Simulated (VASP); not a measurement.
# BW8C8Cl3 in VASP: single point with PBE

Aim: the single point of BW8C8Cl3 with PBE.

All numbers are computed with VASP 6.6.1; they aren't measurements. Logs are shortened: lines on timing, memory, paths and dates and some standing lists are left out, and cuts for length are marked.

### 1 The cell of the first run

The cell holds a slab with vacuum, 20 atoms: a = 5.749 Å, b = 5.749 Å, c = 17.225 Å, α = 90.00°, β = 90.00°, γ = 120.00°.

### 2 Single point, PBE

Contents of INCAR:

```
SYSTEM = BW8C8Cl3
  PREC = Accurate
  ENCUT = 1000
  EDIFF = 1E-6
  ISMEAR = -1
  SIGMA = 0.05
  LREAL = Auto
  LASPH = .True.
  NELM = 120
  ALGO = Normal
  ISIF = 2
  LWAVE = .False.
  LCHARG = .False.
  GGA = PE
  NBANDS = 100
  GGA_COMPAT = .False.
  NELMDL = -8
```

Contents of KPOINTS:

```
regular mesh
0
Gamma
  3 3 1
  0 0 0
```

Contents of POSCAR:

```
BW8C8Cl3
1.0
    5.7490600000      0.0000000000      0.0000000000
   -2.8745300000      4.9788320000      0.0000000000
    0.0000000000      0.0000000000     17.2248850000
W C B Cl
8 8 1 3
Direct
    0.0000000000      0.0000000000      0.0580555000
   -0.0000117055      0.0000000910      0.2252977933
    0.0000000000      0.5000000000      0.0580555000
   -0.0000013922      0.4999893210      0.2253330672
    0.5000000000      0.0000000000      0.0580555000
    0.5000408869     -0.0000142428      0.2252540416
    0.5000000000      0.5000000000      0.0580555000
    0.5000229414      0.5000247946      0.2252732551
    0.3333381396      0.1666684104      0.1351957399
    0.3333560064      0.1666211217      0.2907508394
    0.3333258206      0.6666479582      0.1351996525
    0.3334861993      0.6668008732      0.2907646480
    0.8333657377      0.1666783917      0.1352041462
    0.8331385423      0.1664753797      0.2908140467
    0.8333479134      0.6666737379      0.1352057297
    0.8331984048      0.6667009944      0.2907815056
    0.5745064672      0.1569437593      0.5523390343
    0.5487254831     -0.1558556040      0.5648595357
    0.8165809263      0.4320279282      0.6054256067
    0.3621795923      0.1939272930      0.4876859213
```

Potentials or basis: VASP PAW PBE potentials, release 64 (W_sv, C_h, B_h, Cl).

Launch:

```sh
$ cat potpaw_PBE.64/W_sv/POTCAR potpaw_PBE.64/C_h/POTCAR potpaw_PBE.64/B_h/POTCAR potpaw_PBE.64/Cl/POTCAR > POTCAR
$ mpirun -np 1 vasp_std > vasp.out
```

OUTCAR:

```text
SYSTEM = BW8C8Cl3
   PREC = Accurate
   ENCUT = 1000
   EDIFF = 1E-6
   ISMEAR = -1
   LREAL = Auto
   LASPH = .True.
   NELM = 120
   ISIF = 2
   GGA = PE
   NELMDL = -8

 ion  position               nearest neighbor table
   1  0.000  0.000  0.058-  13 2.13   9 2.13  15 2.13   7 2.87   3 2.87   3 2.87   7 2.87   5 2.87
                             5 2.87   2 2.88
   2  1.000  0.000  0.225-  10 2.01  16 2.01  14 2.01  13 2.27  15 2.27   9 2.27   6 2.87   8 2.87
                             4 2.87   4 2.87   8 2.87   6 2.87   1 2.88
   3  0.000  0.500  0.058-  11 2.13  13 2.13  15 2.13   5 2.87   1 2.87   1 2.87   5 2.87   7 2.87
                             7 2.87   4 2.88
   4  1.000  0.500  0.225-  12 2.01  16 2.01  14 2.01  13 2.27  15 2.27  11 2.27   6 2.87   2 2.87
                             8 2.87   8 2.87   2 2.87   6 2.87   3 2.88
   5  0.500  0.000  0.058-   9 2.13  11 2.13  13 2.13   7 2.87   3 2.87   7 2.87   3 2.87   1 2.87
                             1 2.87   6 2.88
   6  0.500  1.000  0.225-  12 2.01  14 2.01  10 2.01  13 2.27  11 2.27   9 2.27   2 2.87   8 2.87
                             4 2.87   4 2.87   8 2.87   2 2.87   5 2.88
   7  0.500  0.500  0.058-   9 2.13  11 2.13  15 2.13   5 2.87   1 2.87   5 2.87   1 2.87   3 2.87
                             3 2.87   8 2.88
   8  0.500  0.500  0.225-  16 2.01  12 2.01  10 2.01  15 2.27  11 2.27   9 2.27   6 2.87   2 2.87
                             4 2.87   4 2.87   2 2.87   6 2.87   7 2.88
   9  0.333  0.167  0.135-   5 2.13   7 2.13   1 2.13   6 2.27   8 2.27   2 2.27
  10  0.333  0.167  0.291-   2 2.01   6 2.01   8 2.01
  11  0.333  0.667  0.135-   7 2.13   3 2.13   5 2.13   6 2.27   8 2.27   4 2.27
  12  0.333  0.667  0.291-   6 2.01   8 2.01   4 2.01
  13  0.833  0.167  0.135-   1 2.13   3 2.13   5 2.13   6 2.27   2 2.27   4 2.27
  14  0.833  0.166  0.291-   6 2.01   2 2.01   4 2.01
  15  0.833  0.667  0.135-   3 2.13   1 2.13   7 2.13   8 2.27   2 2.27   4 2.27
  16  0.833  0.667  0.291-   8 2.01   2 2.01   4 2.01
  17  0.575  0.157  0.552-  20 1.74  18 1.74  19 1.75
  18  0.549  0.844  0.565-  17 1.74
  19  0.817  0.432  0.605-  17 1.75
  20  0.362  0.194  0.488-  17 1.74

  LATTYP: Found a hexagonal cell.
 ALAT       =     5.7490600000
 C/A-ratio  =     2.9961219747

  Lattice vectors:

 A1 = (   5.7490600000,   0.0000000000,   0.0000000000)
 A2 = (  -2.8745300000,   4.9788320000,   0.0000000000)
 A3 = (   0.0000000000,   0.0000000000,  17.2248850000)

Analysis of symmetry for initial positions (statically):
=====================================================================
 Subroutine PRICEL returns:
 Original cell was already a primitive cell.

 Routine SETGRP: Setting up the symmetry group for a
 hexagonal supercell.

 Subroutine GETGRP returns: Found  1 space group operations
 (whereof  1 operations were pure point group operations)
 out of a pool of 24 trial point group operations.

The static configuration has the point symmetry C_1 .

Analysis of symmetry for dynamics (positions and initial velocities):
=====================================================================
 Subroutine PRICEL returns:
 Original cell was already a primitive cell.

 Routine SETGRP: Setting up the symmetry group for a
 hexagonal supercell.

 Subroutine GETGRP returns: Found  1 space group operations
 (whereof  1 operations were pure point group operations)
 out of a pool of 24 trial point group operations.

The dynamic configuration has the point symmetry C_1 .

 Subroutine INISYM returns: Found  1 space group operations
 (whereof  1 operations are pure point group operations),
 and found     1 'primitive' translations

----------------------------------------------------------------------------------------

                                     Primitive cell

  volume of cell :     493.0383

  direct lattice vectors                    reciprocal lattice vectors
     5.749060000  0.000000000  0.000000000     0.173941479  0.100425160  0.000000000
    -2.874530000  4.978832000  0.000000000     0.000000000  0.200850320  0.000000000
     0.000000000  0.000000000 17.224885000     0.000000000  0.000000000  0.058055540

  length of vectors
     5.749060000  5.749059993 17.224885000     0.200850320  0.200850320  0.058055540

  position of ions in fractional coordinates (direct lattice)
     0.000000000  0.000000000  0.058055500
     0.999988294  0.000000091  0.225297793
     0.000000000  0.500000000  0.058055500
     0.999998608  0.499989321  0.225333067
     0.500000000  0.000000000  0.058055500
     0.500040887  0.999985757  0.225254042
[... 12 lines left out ...]
     0.816580926  0.432027928  0.605425607
     0.362179592  0.193927293  0.487685921

  ion indices of the primitive-cell ions
   primitive index   ion index
                 1           1
                 2           2
                 3           3
                 4           4
                 5           5
                 6           6
[... 12 lines left out ...]
                19          19
                20          20

----------------------------------------------------------------------------------------

 KPOINTS: regular mesh

Automatic generation of k-mesh.
 Grid dimensions read from file:
 generate k-points for:    3    3    1

 Generating k-lattice:

  Cartesian coordinates                     Fractional coordinates (reciprocal lattice)
     0.057980493  0.033475053  0.000000000     0.333333333  0.000000000  0.000000000
     0.000000000  0.066950107  0.000000000     0.000000000  0.333333333  0.000000000
     0.000000000  0.000000000  0.058055540     0.000000000  0.000000000  1.000000000

  Length of vectors
     0.066950107  0.066950107  0.058055540

  Shift w.r.t. Gamma in fractional coordinates (k-lattice)
     0.000000000  0.000000000  0.000000000

 Subroutine IBZKPT returns following result:
 ===========================================

 Found      5 irreducible k-points:

 Following reciprocal coordinates:
            Coordinates               Weight
  0.000000  0.000000  0.000000      1.000000
  0.333333  0.000000  0.000000      2.000000
  0.000000  0.333333  0.000000      2.000000
 -0.333333  0.333333  0.000000      2.000000
  0.333333  0.333333  0.000000      2.000000
   k-points           NKPTS =      5   k-points in BZ     NKDIM =      5   number of bands    NBANDS=    100
   number of dos      NEDOS =    301   number of ions     NIONS =     20
   total plane-waves  NPLWV = 648000
   dimension x,y,z NGX =    60 NGY =   60 NGZ =  180
   dimension x,y,z NGXF=   120 NGYF=  120 NGZF=  360
   ions per type =               8   8   1   3
   NGX,Y,Z   is equivalent  to a cutoff of  17.35, 17.35, 17.37 a.u.
   NGXF,Y,Z  is equivalent  to a cutoff of  34.70, 34.70, 34.75 a.u.
 SYSTEM =  BW8C8Cl3
   PREC   = accura    normal or accurate (medium, high low for compatibility)
   ISTART =      0    job   : 0-new  1-cont  2-samecut
   ICHARG =      2    charge: 1-file 2-atom 10-const
   ISPIN  =      1    spin polarized calculation?
   LNONCOLLINEAR =      F non collinear calculations
   LSORBIT =      F    spin-orbit coupling
   LASPH  =      T    aspherical Exc in radial PAW
   ENCUT  = 1000.0 eV  73.50 Ry    8.57 a.u.  14.82 14.82 44.41*2*pi/ulx,y,z
   NELM   =    120;   NELMIN=  2; NELMDL= -8     # of ELM steps
   EDIFF  = 0.1E-05   stopping-criterion for ELM
   LREAL  =      T    real-space projection
   EDIFFG = 0.1E-04   stopping-criterion for IOM
   NSW    =      0    number of steps for IOM
[... 5 lines left out ...]
   TEBEG  =    0.0;   TEEND  =   0.0 temperature during run
   PSTRESS=    0.0 pullay stress
   NELECT =     168.0000    total number of electrons
   NUPDOWN=      -1.0000    fix difference up-down
   EMIN   =  10.00;   EMAX   =-10.00  energy-range for DOS
   EFERMI =   0.00;   METHOD = LEGACY
   ISMEAR =    -1;   SIGMA  =   0.05  broadening in eV -4-tet -1-fermi 0-gaus
   EFERMI_NEDOS =   21; number of points for ismear=-14 and -15
   IALGO  =     38    algorithm
   IMIX   =      4    mixing-type and parameters
     AMIX     =   0.40;   BMIX     =  1.00
     AMIX_MAG =   1.60;   BMIX_MAG =  1.00
  volume/ion in A,a.u.               =      24.65       166.36
  Fermi-wavevector in a.u.,A,eV,Ry     =   1.143451  2.160810 17.789360  1.307481
  Thomas-Fermi vector in A             =   2.280146
   LORBIT       =      0    0 simple, 1 ext, 2 COOP (PROOUT), +10 PAW based schemes
   GGA     = PE    functional components
   LHFCALC =     F    Hartree Fock is set to
   AEXX    =    0.0000 exact exchange contribution
   IVDW    =     0    specifies the selected vdW correction
   LEPSILON=     F    determine dielectric tensor
   LRPA    =     F    only Hartree local field effects (RPA)
 non-spin polarized calculation
  energy-cutoff  :     1000.00
  volume of cell :      493.04
 maximum number of plane-waves:     35469
   NGX = 29   NGY = 29   NGZ = 89

 number of electron     167.9999998 magnetization

 Free energy of the ion-electron system (eV)
  ---------------------------------------------------
  ext. energy  EPLUGINS =         0.00000000
  ---------------------------------------------------
  free energy    TOTEN  =      -178.36091127 eV

  energy without entropy =     -178.29703284  energy(sigma->0) =     -178.32897205

 E-fermi :   1.8057     XC(G=0):  -7.4905

 val. band max:        1.2063262458   @ k =   0.3333   0.3333   0.0000
 cond. band min:       1.8629192182   @ k =   0.0000   0.0000   0.0000
 fundamental gap:      0.6565929724
 Fermi energy:         1.8056911641

 k-point     1 :       0.0000    0.0000    0.0000
  band No.  band energies     occupation
      1     -72.4201      2.00000
      2     -72.3518      2.00000
      3     -72.3494      2.00000
      4     -72.3482      2.00000
      5     -72.3312      2.00000
      6     -72.2668      2.00000
[... 88 lines left out ...]
     95       4.4283      0.00000
     96       4.6665      0.00000

 k-point     2 :       0.3333    0.0000    0.0000
  band No.  band energies     occupation
      1     -72.4027      2.00000
      2     -72.3675      2.00000
      3     -72.3513      2.00000
      4     -72.3483      2.00000
      5     -72.3150      2.00000
      6     -72.2827      2.00000
[... 385 lines left out ...]
     95       3.9329      0.00000
     96       4.2036      0.00000
 [bands above 96 left out]

------------------------ aborting loop because EDIFF is reached ----------------------------------------

  FORCE on cell =-STRESS in cart. coord.  units (eV):
  Direction    XX          YY          ZZ          XY          YZ          ZX
  --------------------------------------------------------------------------------------
  -------------------------------------------------------------------------------------
  Total       17.5920088     17.7897599      0.9217569     -0.2919303     -0.0987817     -0.1283838
  in kB       57.1669961     57.8096081      2.9953413     -0.9486568     -0.3210010     -0.4171959
  external PRESSURE =      39.3239818 kB  Pullay stress =       0.0000000 kB

 VOLUME and BASIS-vectors are now :
 -----------------------------------------------------------------------------
  energy-cutoff  :     1000.00
  volume of cell :      493.04
      direct lattice vectors                 reciprocal lattice vectors
     5.749060000  0.000000000  0.000000000     0.173941479  0.100425160  0.000000000
    -2.874530000  4.978832000  0.000000000     0.000000000  0.200850320  0.000000000
     0.000000000  0.000000000 17.224885000     0.000000000  0.000000000  0.058055540

 POSITION                                       TOTAL-FORCE (eV/Angst)
 -----------------------------------------------------------------------------------
      0.00000      0.00000      1.00000         0.001227     -0.000482     -0.049544
      5.74899      0.00000      3.88073        -0.000542     -0.000162     -0.026585
     -1.43727      2.48942      1.00000         0.000173     -0.000755     -0.045599
      4.31182      2.48936      3.88134        -0.000386     -0.002077     -0.019903
      2.87453      0.00000      1.00000        -0.000321      0.000042     -0.053215
      0.00028      4.97876      3.87997        -0.000125      0.001295     -0.024202
[... 12 lines left out ...]
      3.45270      2.15099     10.42839        -0.065591     -0.126371     -0.068239
      1.52474      0.96553      8.40033         0.044745      0.003132      0.031456
 -----------------------------------------------------------------------------------
    total drift:                               -0.001925      0.011724     -0.010687

  FREE ENERGIE OF THE ION-ELECTRON SYSTEM (eV)
  ---------------------------------------------------
  free  energy   TOTEN  =      -178.3609112742 eV

  energy  without entropy=     -178.2970328354  energy(sigma->0) =     -178.32897205
```

Wall time 32 min (1 thread of Intel Xeon Platinum 8259CL at 2.50GHz (Skylake/Cascade Lake), shared host); peak memory 1.4 GiB.

What came out:

```
Free energy            : -178.3609 eV
Largest force          : 0.158 eV/Å
Band gap on the k mesh : zero (bands 84 and 85 overlap by 0.85 eV)
```

Forces on the atoms (eV/Å):
```
W    0.001  0.000 -0.050
W   -0.001  0.000 -0.027
W    0.000 -0.001 -0.046
W    0.000 -0.002 -0.020
W    0.000  0.000 -0.053
W    0.000  0.001 -0.024
W    0.001 -0.002 -0.052
W    0.000 -0.002 -0.026
C    0.000 -0.001 -0.007
C    0.000  0.000  0.073
C    0.000 -0.001 -0.004
C   -0.002 -0.003  0.075
C    0.000  0.000 -0.004
C    0.000  0.002  0.070
C    0.001 -0.001 -0.004
C    0.003 -0.002  0.075
B    0.074  0.020  0.072
Cl  -0.056  0.114 -0.013
Cl  -0.066 -0.126 -0.068
Cl   0.045  0.003  0.031
```

Caveat: the k points lie up to 0.42 Å⁻¹ apart, too coarse for converged energies and pressures of a metal; there is no dipole correction, which matters where the two faces differ; spin-orbit coupling is left out, which moves the levels of the heavy elements.

The gap in the log of VASP goes by the Fermi energy; the results here count the filled bands.